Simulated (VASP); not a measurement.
BeH2: single point with r2SCAN

Crystal: BeH2.

```
CELL_PARAMETERS angstrom
-1.58967 1.58967 3.32540
1.58967 -1.58967 3.32540
1.58967 1.58967 -3.32540
ATOMIC_POSITIONS crystal
Be 0.75000 0.25000 0.50000
Be 0.00000 0.00000 0.00000
H 0.52210 0.02210 0.50000
H 0.77210 0.77210 0.00000
H 0.22790 0.22790 0.00000
H 0.97790 0.47790 0.50000
```

```json
{
 "Program": "VASP 6.6.1",
 "Task": "single point",
 "Functional": "r2SCAN",
 "Potentials or basis": "VASP PAW PBE potentials, release 64 (Be, H)",
 "Cutoff": "660 eV",
 "k mesh": "10 × 10 × 10",
 "Occupations": "gaussian, width 0.01 eV",
 "Spin": "no spin polarisation",
 "Dipole correction": "no",
 "Further INCAR settings": "ALGO = Normal; EDIFF = 1e-06; NBANDS = 13"
}
```

The pressure is 3.2 GPa, the largest force is 0.074 eV/Å and the band gap on the k mesh is 2.72 eV (least direct gap 2.75 eV).

Forces on the atoms (eV/Å):
```
Be   0.000  0.000  0.000
Be   0.000  0.000  0.000
H    0.000  0.000 -0.074
H    0.000  0.000 -0.074
H    0.000  0.000  0.074
H    0.000  0.000  0.074
```

Stress tensor (GPa, compression positive):
```
2.88 0.00 0.00
0.00 2.88 0.00
0.00 0.00 3.96
```

Levels at points of the mesh, in eV from the valence-band top:
```
           k point  band 2  band 3  band 4  band 5  band 6  band 7
(0.00, 0.00, 0.00)   -3.07   -0.75   -0.20    5.31    5.31    5.96
(0.50, 0.00, 0.00)   -7.51   -4.54   -1.03    4.98    6.90    9.01
(0.50, 0.50, 0.00)   -5.83   -5.32   -5.32    3.95    3.95    9.78
(0.50, 0.50, 0.50)   -8.86   -0.02   -0.02    2.72    2.72   12.61
```

Wall time 3.5 min on 1 thread of Intel Xeon 8481C (shared host), peak memory 0.24 GiB.

Caveat: the cell stands under pressure; the PAW data sets were made with another functional, which shifts forces and pressure a little. A k mesh can miss the band edges.
